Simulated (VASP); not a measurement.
Wanted: the native input for a VASP 6.6.1 run.

* Task: single point
* Functional: PBE
* Potentials or basis: VASP PAW PBE potentials, release 64 (Mg, F, Ca_sv)
* Cutoff: 600 eV
* k mesh: 6 × 6 × 6
* Occupations: fermi-dirac, width 0.0261 eV
* Spin: no spin polarisation
* Dipole correction: no
* Further INCAR settings: ALGO = Normal; EDIFF = 1e-06; NBANDS = 37

The structure of CaMgF6 lies in POSCAR:

```
CaMgF6
1.0
    5.2088340000      0.0000000000      0.0000000000
   -2.6044170000      4.5109890000      0.0000000000
   -2.6044170000      1.5036630000      4.8973670000
Mg F Ca
1 6 1
Direct
    0.0000000000      0.0000000000      0.0000000000
    0.2450000000      0.0950000000      0.7900000000
    0.9050000000      0.3600000000      0.7900000000
    0.6400000000      0.7550000000      0.7900000000
    0.7550000000      0.9050000000      0.2100000000
    0.0950000000      0.6400000000      0.2100000000
    0.3600000000      0.2450000000      0.2100000000
    0.5000000000      0.5000000000      0.5000000000
```

These files were run (other wordings do the same):

INCAR

```
PREC = Accurate
ENCUT = 600
EDIFF = 1E-6
ISMEAR = -1
SIGMA = 0.0261
LREAL = F
LASPH = T
NELM = 120
ALGO = Normal
ISIF = 2
LWAVE = F
LCHARG = F
GGA = PE
NBANDS = 37
GGA_COMPAT = F
```

KPOINTS

```
regular mesh
0
Gamma
  6 6 6
```

Potentials or basis: VASP PAW PBE potentials, release 64 (Mg, F, Ca_sv).

Command:

```sh
$ cat potpaw_PBE.64/Mg/POTCAR potpaw_PBE.64/F/POTCAR potpaw_PBE.64/Ca_sv/POTCAR > POTCAR
$ mpirun -np 1 vasp_std > vasp.out
```

Results of the run:

| Item | Value |
| --- | --- |
| Pressure | 7.0 GPa |
| Largest force | 0.760 eV/Å |
| Band gap on the k mesh | zero (bands 27 and 28 overlap by 0.06 eV) |

Caveat: the cell stands under pressure.

It took 5 min on 1 thread of AMD EPYC 7R13, with other jobs on the host, peak memory 0.39 GiB.
